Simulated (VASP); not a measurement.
# YbB2 (P6/mmm) in VASP: settings compared

The runs below take YbB2 through single point, with PBE, PBEsol.

Everything below comes from runs of VASP 6.6.1. Logs are shortened: lines on timing, memory, paths and dates and some standing lists are left out, and cuts for length are marked.

## Step 1: The cell of the first run

The structure is hexagonal, space group P6/mmm (No. 191). The conventional cell has a = 3.229 Å, b = 3.229 Å, c = 3.846 Å, α = 90.00°, β = 90.00°, γ = 120.00°. Within 3.5 Å of Yb (site symmetry 6/mmm) lie 12 B at 2.68 Å and 6 Yb at 3.23 Å. B (site symmetry -6m2) has 3 B at 1.86 Å within 2.5 Å.

## Step 2: Single point, PBE

Contents of INCAR:

```
SYSTEM = YbB2
ALGO = Normal ; EDIFF = 1E-6
ENCUT = 520 ; GGA = PE
ISIF = 2 ; ISMEAR = 0
LASPH = .True. ; LCHARG = .False.
LREAL = .False. ; LWAVE = .False.
NBANDS = 22 ; NELM = 80
PREC = Accurate ; SIGMA = 0.05
```

Contents of KPOINTS:

```
k-points
0
Gamma
  12 12 10
  0 0 0
```

Contents of POSCAR:

```
YbB2
1.0
    3.2294254605      0.0000000000      0.0000000000
   -1.6147127302      2.7967644884      0.0000000000
    0.0000000000      0.0000000000      3.8463098280
Yb B
1 2
Direct
    0.0000000000      0.0000000000      0.0000000000
    0.3333333333      0.6666666667      0.5000000000
    0.6666666667      0.3333333333      0.5000000000
```

Potentials or basis: VASP PAW PBE potentials, release 64 (Yb, B).

Started as:

```bash
> cat potpaw_PBE.64/Yb/POTCAR potpaw_PBE.64/B/POTCAR > POTCAR
> mpirun -np 1 vasp_std > vasp.out
```

OUTCAR:

```text
SYSTEM = YbB2
   EDIFF = 1E-6
   ENCUT = 520
   GGA = PE
   ISIF = 2
   ISMEAR = 0
   LASPH = .True.
   LREAL = .False.
   NELM = 80
   PREC = Accurate

 ion  position               nearest neighbor table
   1  0.000  0.000  0.000-   2 2.68   3 2.68   2 2.68   3 2.68   2 2.68   2 2.68   3 2.68   3 2.68
                             3 2.68   3 2.68   2 2.68   2 2.68
   2  0.333  0.667  0.500-   3 1.86   3 1.86   3 1.86   1 2.68   1 2.68   1 2.68   1 2.68   1 2.68
                             1 2.68
   3  0.667  0.333  0.500-   2 1.86   2 1.86   2 1.86   1 2.68   1 2.68   1 2.68   1 2.68   1 2.68
                             1 2.68

  LATTYP: Found a hexagonal cell.
 ALAT       =     3.2294254605
 C/A-ratio  =     1.1910198501

  Lattice vectors:

 A1 = (   3.2294254605,   0.0000000000,   0.0000000000)
 A2 = (  -1.6147127302,   2.7967644884,   0.0000000000)
 A3 = (   0.0000000000,   0.0000000000,   3.8463098280)

Analysis of symmetry for initial positions (statically):
=====================================================================
 Subroutine PRICEL returns:
 Original cell was already a primitive cell.

 Routine SETGRP: Setting up the symmetry group for a
 hexagonal supercell.

 Subroutine GETGRP returns: Found 24 space group operations
 (whereof 24 operations were pure point group operations)
 out of a pool of 24 trial point group operations.

The static configuration has the point symmetry D_6h.

Analysis of symmetry for dynamics (positions and initial velocities):
=====================================================================
 Subroutine PRICEL returns:
 Original cell was already a primitive cell.

 Routine SETGRP: Setting up the symmetry group for a
 hexagonal supercell.

 Subroutine GETGRP returns: Found 24 space group operations
 (whereof 24 operations were pure point group operations)
 out of a pool of 24 trial point group operations.

The dynamic configuration has the point symmetry D_6h.

 Subroutine INISYM returns: Found 24 space group operations
 (whereof 24 operations are pure point group operations),
 and found     1 'primitive' translations

----------------------------------------------------------------------------------------

                                     Primitive cell

  volume of cell :      34.7396

  direct lattice vectors                    reciprocal lattice vectors
     3.229425460  0.000000000  0.000000000     0.309652603  0.178778014  0.000000000
    -1.614712730  2.796764488  0.000000000     0.000000000  0.357556027  0.000000000
     0.000000000  0.000000000  3.846309828     0.000000000  0.000000000  0.259989456

  length of vectors
     3.229425460  3.229425460  3.846309828     0.357556027  0.357556027  0.259989456

  position of ions in fractional coordinates (direct lattice)
     0.000000000  0.000000000  0.000000000
     0.333333333  0.666666667  0.500000000
     0.666666667  0.333333333  0.500000000

  ion indices of the primitive-cell ions
   primitive index   ion index
                 1           1
                 2           2
                 3           3

----------------------------------------------------------------------------------------

 KPOINTS: k-points

Automatic generation of k-mesh.
 Grid dimensions read from file:
 generate k-points for:   12   12   10

 Generating k-lattice:

  Cartesian coordinates                     Fractional coordinates (reciprocal lattice)
     0.025804384  0.014898168  0.000000000     0.083333333  0.000000000  0.000000000
     0.000000000  0.029796336  0.000000000     0.000000000  0.083333333  0.000000000
     0.000000000  0.000000000  0.025998946     0.000000000  0.000000000  0.100000000

  Length of vectors
     0.029796336  0.029796336  0.025998946

  Shift w.r.t. Gamma in fractional coordinates (k-lattice)
     0.000000000  0.000000000  0.000000000

 Subroutine IBZKPT returns following result:
 ===========================================

 Found    114 irreducible k-points:

 Following reciprocal coordinates:
            Coordinates               Weight
  0.000000  0.000000  0.000000      1.000000
  0.083333 -0.000000  0.000000      6.000000
  0.166667 -0.000000  0.000000      6.000000
  0.250000  0.000000  0.000000      6.000000
  0.333333 -0.000000  0.000000      6.000000
  0.416667  0.000000  0.000000      6.000000
[... 16 lines left out ...]
  0.250000  0.000000  0.100000     12.000000
  0.333333 -0.000000  0.100000     12.000000
 [... further k-points ...]
   k-points           NKPTS =    114   k-points in BZ     NKDIM =    114   number of bands    NBANDS=     22
   number of dos      NEDOS =    301   number of ions     NIONS =      3
   total plane-waves  NPLWV =  17280
   dimension x,y,z NGX =    24 NGY =   24 NGZ =   30
   dimension x,y,z NGXF=    48 NGYF=   48 NGZF=   60
   ions per type =               1   2
   NGX,Y,Z   is equivalent  to a cutoff of  12.35, 12.35, 12.97 a.u.
   NGXF,Y,Z  is equivalent  to a cutoff of  24.71, 24.71, 25.93 a.u.
 SYSTEM =  YbB2
   PREC   = accura    normal or accurate (medium, high low for compatibility)
   ISTART =      0    job   : 0-new  1-cont  2-samecut
   ICHARG =      2    charge: 1-file 2-atom 10-const
   ISPIN  =      1    spin polarized calculation?
   LNONCOLLINEAR =      F non collinear calculations
   LSORBIT =      F    spin-orbit coupling
   LASPH  =      T    aspherical Exc in radial PAW
   ENCUT  =  520.0 eV  38.22 Ry    6.18 a.u.   6.00  6.00  7.15*2*pi/ulx,y,z
   NELM   =     80;   NELMIN=  2; NELMDL= -5     # of ELM steps
   EDIFF  = 0.1E-05   stopping-criterion for ELM
   LREAL  =      F    real-space projection
   EDIFFG = 0.1E-04   stopping-criterion for IOM
   NSW    =      0    number of steps for IOM
   IBRION =     -1    ionic relax: 0-MD 1-quasi-New 2-CG
   NFREE  =      0    steps in history (QN), initial steepest desc. (CG)
   ISIF   =      2    stress and relaxation
   ISYM   =      2    0-nonsym 1-usesym 2-fastsym
   POTIM  = 0.5000    time-step for ionic-motion
   TEBEG  =    0.0;   TEEND  =   0.0 temperature during run
   PSTRESS=    0.0 pullay stress
   NELECT =      30.0000    total number of electrons
   NUPDOWN=      -1.0000    fix difference up-down
   EMIN   =  10.00;   EMAX   =-10.00  energy-range for DOS
   EFERMI =   0.00;   METHOD = LEGACY
   ISMEAR =     0;   SIGMA  =   0.05  broadening in eV -4-tet -1-fermi 0-gaus
   EFERMI_NEDOS =   21; number of points for ismear=-14 and -15
   IALGO  =     38    algorithm
   IMIX   =      4    mixing-type and parameters
     AMIX     =   0.40;   BMIX     =  1.00
     AMIX_MAG =   1.60;   BMIX_MAG =  1.00
  volume/ion in A,a.u.               =      11.58        78.14
  Fermi-wavevector in a.u.,A,eV,Ry     =   1.558978  2.946042 33.067787  2.430414
  Thomas-Fermi vector in A             =   2.662404
   LORBIT       =      0    0 simple, 1 ext, 2 COOP (PROOUT), +10 PAW based schemes
   GGA     = PE    functional components
   LHFCALC =     F    Hartree Fock is set to
   AEXX    =    0.0000 exact exchange contribution
   IVDW    =     0    specifies the selected vdW correction
   LEPSILON=     F    determine dielectric tensor
   LRPA    =     F    only Hartree local field effects (RPA)
 non-spin polarized calculation
 Gauss-broadening in eV      SIGMA  =   0.05
  energy-cutoff  :      520.00
  volume of cell :       34.74
 maximum number of plane-waves:       960
   NGX = 13   NGY = 13   NGZ = 15

 number of electron      29.9999995 magnetization

 Free energy of the ion-electron system (eV)
  ---------------------------------------------------
  ext. energy  EPLUGINS =         0.00000000
  ---------------------------------------------------
  free energy    TOTEN  =       -18.13564883 eV

  energy without entropy =      -18.13127096  energy(sigma->0) =      -18.13345989

 E-fermi :   4.0011     XC(G=0): -12.2118

 val. band max:        4.0003974270   @ k =   0.0833   0.0833   0.2000
 cond. band min:       4.0026859642   @ k =   0.1667  -0.0000   0.1000
 fundamental gap:      0.0022885372
 Fermi energy:         4.0011301901

 k-point     1 :       0.0000    0.0000    0.0000
  band No.  band energies     occupation
      1     -46.8819      2.00000
      2     -19.0874      2.00000
      3     -18.7165      2.00000
      4     -18.7165      2.00000
      5      -7.0748      2.00000
      6       2.3622      2.00000
[... 14 lines left out ...]
     21      10.8121      0.00000
     22      11.4629      0.00000

 k-point     2 :       0.0833   -0.0000    0.0000
  band No.  band energies     occupation
      1     -46.8773      2.00000
      2     -19.0745      2.00000
      3     -18.7896      2.00000
      4     -18.7319      2.00000
      5      -6.9346      2.00000
      6       2.3299      2.00000
[... 14 lines left out ...]
     21      11.3251      0.00000
     22      11.4022      0.00000

 k-point     3 :       0.1667   -0.0000    0.0000
  band No.  band energies     occupation
      1     -46.8646      2.00000
      2     -19.0392      2.00000
      3     -18.9835      2.00000
      4     -18.7736      2.00000
      5      -6.5308      2.00000
      6       1.9907      2.00000
[... 14 lines left out ...]
     21      11.2011      0.00000
     22      12.6144      0.00000

 k-point     4 :       0.2500    0.0000    0.0000
  band No.  band energies     occupation
      1     -46.8473      2.00000
      2     -19.2363      2.00000
      3     -18.9905      2.00000
      4     -18.8300      2.00000
      5      -5.9033      2.00000
      6       0.7243      2.00000
[... 14 lines left out ...]
     21      11.1077      0.00000
     22      13.6701      0.00000

 k-point     5 :       0.3333   -0.0000    0.0000
  band No.  band energies     occupation
      1     -46.8299      2.00000
      2     -19.4769      2.00000
      3     -18.9413      2.00000
      4     -18.8856      2.00000
      5      -5.0936      2.00000
      6      -0.5838      2.00000
[... 417 lines left out ...]
 k-point    22 :       0.1667   -0.0000    0.1000
  band No.  band energies     occupation
      1     -46.8643      2.00000
      2     -19.0629      2.00000
      3     -18.9804      2.00000
      4     -18.7721      2.00000
      5      -6.4185      2.00000
      6       1.7414      2.00000
[... 14 lines left out ...]
     21      11.3879      0.00000
     22      12.5811      0.00000

 k-point    23 :       0.2500    0.0000    0.1000
  band No.  band energies     occupation
      1     -46.8469      2.00000
      2     -19.2338      2.00000
      3     -19.0113      2.00000
      4     -18.8283      2.00000
      5      -5.8121      2.00000
      6       0.6714      2.00000
[... 14 lines left out ...]
     21      11.4713      0.00000
     22      13.3715      0.00000

 k-point    24 :       0.3333   -0.0000    0.1000
  band No.  band energies     occupation
      1     -46.8295      2.00000
      2     -19.4736      2.00000
      3     -18.9606      2.00000
      4     -18.8837      2.00000
      5      -5.0303      2.00000
      6      -0.6253      2.00000
[... 14 lines left out ...]
     21      11.9914      0.00000
     22      14.2786      0.00000

 [... further k-points ...]

------------------------ aborting loop because EDIFF is reached ----------------------------------------

  FORCE on cell =-STRESS in cart. coord.  units (eV):
  Direction    XX          YY          ZZ          XY          YZ          ZX
  --------------------------------------------------------------------------------------
  -------------------------------------------------------------------------------------
  Total        0.1496479      0.1496479      0.1752485      0.0000000      0.0000000      0.0000000
  in kB        6.9016947      6.9016947      8.0823831      0.0000000      0.0000000      0.0000000
  external PRESSURE =       7.2952575 kB  Pullay stress =       0.0000000 kB

 VOLUME and BASIS-vectors are now :
 -----------------------------------------------------------------------------
  energy-cutoff  :      520.00
  volume of cell :       34.74
      direct lattice vectors                 reciprocal lattice vectors
     3.229425460  0.000000000  0.000000000     0.309652603  0.178778014  0.000000000
    -1.614712730  2.796764488  0.000000000     0.000000000  0.357556027  0.000000000
     0.000000000  0.000000000  3.846309828     0.000000000  0.000000000  0.259989456

 POSITION                                       TOTAL-FORCE (eV/Angst)
 -----------------------------------------------------------------------------------
      0.00000      0.00000      0.00000        -0.000000      0.000000      0.000000
     -0.00000      1.86451      1.92315         0.000000     -0.000000      0.000000
      1.61471      0.93225      1.92315         0.000000      0.000000      0.000000
 -----------------------------------------------------------------------------------
    total drift:                               -0.000000      0.000000     -0.000000

  FREE ENERGIE OF THE ION-ELECTRON SYSTEM (eV)
  ---------------------------------------------------
  free  energy   TOTEN  =       -18.1356488316 eV

  energy  without entropy=      -18.1312709552  energy(sigma->0) =      -18.13345989
```

Wall time 2.9 min (1 thread of AMD EPYC 9R45 (Zen 5), shared host); peak memory 0.2 GiB.

Results:

| Property | Result |
| --- | --- |
| Free energy | -18.1356 eV |
| Pressure | 0.7 GPa |
| Band gap on the k mesh | zero (bands 15 and 16 overlap by 1.27 eV) |

Stress tensor (GPa, compression positive):
```
0.69 0.00 0.00
0.00 0.69 0.00
0.00 0.00 0.81
```

Caveat: spin-orbit coupling is left out, which moves the levels of the heavy elements. Spin polarisation is off, so any magnetic state and its effect on volume and gap are missing.

## Step 3: Single point, PBEsol

Contents of INCAR:

```
SYSTEM = YbB2
  ALGO = Normal
  EDIFF = 1E-6
  ENCUT = 520
  GGA = PS
  ISIF = 2
  ISMEAR = 0
  LASPH = .True.
  LCHARG = .False.
  LREAL = .False.
  LWAVE = .False.
  NBANDS = 22
  NELM = 80
  PREC = Accurate
  SIGMA = 0.05
```

KPOINTS is that of step 2.

POSCAR is that of step 2.

Potentials or basis: VASP PAW PBE potentials, release 64 (Yb, B).

Started as:

```bash
> cat potpaw_PBE.64/Yb/POTCAR potpaw_PBE.64/B/POTCAR > POTCAR
> mpirun -np 1 vasp_std > vasp.out
```

It took 2.9 min on 1 thread of AMD EPYC 9R45 (Zen 5), shared host; peak memory 0.2 GiB.

Results (log left out):

```yaml
Free_energy: -19.3920 eV
Pressure: -4.2 GPa
Band_gap_on_the_k_mesh: zero (bands 15 and 16 overlap by 1.30 eV)
```

Stress tensor (GPa, compression positive):
```
-3.90  0.00  0.00
 0.00 -3.90  0.00
 0.00  0.00 -4.85
```

Levels at points of the mesh, in eV from the Fermi level:
```csv
k point,band 13,band 14,band 15,band 16,band 17,band 18
"(0.00, 0.00, 0.00)",-0.32,-0.31,-0.31,0.05,6.45,6.45
"(0.50, 0.00, 0.00)",-0.32,-0.25,0.06,0.07,3.60,5.81
"(0.00, 0.00, 0.50)",-0.29,1.02,1.02,3.62,3.62,3.88
"(0.50, 0.00, 0.50)",-0.36,-0.31,-0.27,-0.07,5.52,6.20
```

Caveat: the cell stands under tension; the PAW data sets were made with another functional, which shifts forces and pressure a little; spin-orbit coupling is left out, which moves the levels of the heavy elements.
